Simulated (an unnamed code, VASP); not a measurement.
## As in VASP and in the unnamed code

The input INCAR:

```
PREC     = Accurate       # precision mode
ENCUT    = 400            # plane-wave cutoff, eV
EDIFF    = 1E-6           # SCF threshold, eV
ISMEAR   = -1             # smearing method
SIGMA    = 0.1            # smearing width, eV
LREAL    = False          # projectors in reciprocal space
LASPH    = True           # aspherical terms in the spheres
NELM     = 200            # most SCF steps
ALGO     = Normal         # electronic algorithm
ISIF     = 2              # what is computed and relaxed
LWAVE    = False          # write WAVECAR
LCHARG   = False          # write CHGCAR
ISPIN    = 2              # spin polarisation
MAGMOM   = 3              # initial moments
LORBIT   = 11             # projections on sites
GGA      = PE             # functional
NBANDS   = 12             # bands
GGA_COMPAT= False
```

The input KPOINTS:

```
regular mesh
0
Gamma
  1 1 1
```

POSCAR

```
As
1.0
    8.0000000000      0.0000000000      0.0000000000
    0.0000000000      8.6000000000      0.0000000000
    0.0000000000      0.0000000000      9.1000000000
As
1
Direct
    0.2100000000      0.4400000000      0.5900000000
```

Input for the unnamed code:

```yaml
crystal:
  lattice:
    - [8, 0, 0]
    - [0, 8.6, 0]
    - [0, 0, 9.1]
  atoms:
    - { symbol: As, position: [0.21, 0.44, 0.59], spin: 3 }
hamiltonian:
  xc: pbe
  pseudopotentials: { kind: paw, source: dft, level: accurate }
magnetization:
  spin_polarized: true
kpoints:
  mp_grid: { grid: [1, 1, 1], shift: [0, 0, 0] }
scf:
  occupations: { method: fermi_dirac }
```

Alike in both runs: task single point; functional PBE; k mesh 1 × 1 × 1; collinear spin.

|  | VASP | unnamed code |
| --- | --- | --- |
| version | VASP 6.6.1 | unnamed-code development build |
| potentials or method | VASP PAW PBE potentials, release 64 (As) | PAW hard accurate, scalar-relativistic |
| plane-wave cutoff (eV) | 400 | 580 |
| occupations | fermi-dirac, width 0.1 eV | fermi-dirac |

VASP gave:

```
net moment per atom (μB)                                      : 3.00
size of the moment on the site where the two differ most (μB) : 1.26
```

Task: Which values does the unnamed code return?

Result: net moment per atom (μB): 3.00; size of the moment on the site where the two differ most (μB): 2.99.

Site moments also hang on the region over which each program counts them. The unnamed code's warnings: stability check not made.
